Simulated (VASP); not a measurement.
# Sb5Se: single point with PBE

The system is Sb5Se.

```
Sb Se
1.0
     6.00217    0.00000    0.00000
    -3.00109    5.19804    0.00000
     0.00000    0.00000    5.63217
Sb Se
5 1
Cartesian
  0.0000 3.4654 0.0000
  3.0011 1.7327 0.0000
  3.0011 0.0000 2.8161
  1.5005 2.5990 2.8161
  -1.5005 2.5990 2.8161
  0.0000 0.0000 0.0000
```

The cell was generated, and may not be a known phase.

| Property | Result |
| --- | --- |
| Program | VASP 6.6.1 |
| Task | single point |
| Functional | PBE |
| Potentials or basis | VASP PAW PBE potentials, release 64 (Sb, Se) |
| Cutoff | 520 eV |
| k mesh | 6 × 6 × 8 |
| Occupations | gaussian, width 0.1 eV |
| Spin | no spin polarisation |
| Dipole correction | no |
| Further INCAR settings | ALGO = Fast; EDIFF = 1e-07; NBANDS = 24 |

The pressure is -0.1 GPa and the band gap on the k mesh is zero (an odd number of electrons rules out a gap without spin polarisation).

Levels at points of the mesh, in eV from the Fermi level:
| k point | band 13 | band 14 | band 15 | band 16 | band 17 | band 18 | band 19 | band 20 |
| --- | --- | --- | --- | --- | --- | --- | --- | --- |
| (0.00, 0.00, 0.00) | -1.46 | -1.46 | -1.37 | -0.70 | -0.44 | -0.44 | 2.80 | 2.80 |
| (0.50, 0.00, 0.00) | -0.97 | -0.79 | -0.62 | -0.49 | -0.28 | 0.30 | 1.10 | 2.14 |
| (0.00, 0.00, 0.50) | -2.72 | -1.42 | -1.03 | -0.38 | 1.68 | 2.71 | 2.71 | 2.95 |
| (0.50, 0.00, 0.50) | -0.53 | -0.49 | -0.19 | 0.01 | 0.52 | 0.53 | 1.04 | 1.07 |

It took 4.9 min on 1 thread of Oxide Virtual Turin-like Processor (shared host), peak memory 0.33 GiB.

Caveat: spin-orbit coupling is left out, which moves the levels of the heavy elements; an odd number of electrons without spin polarisation forces a metal; a magnetic or distorted state may lie lower.
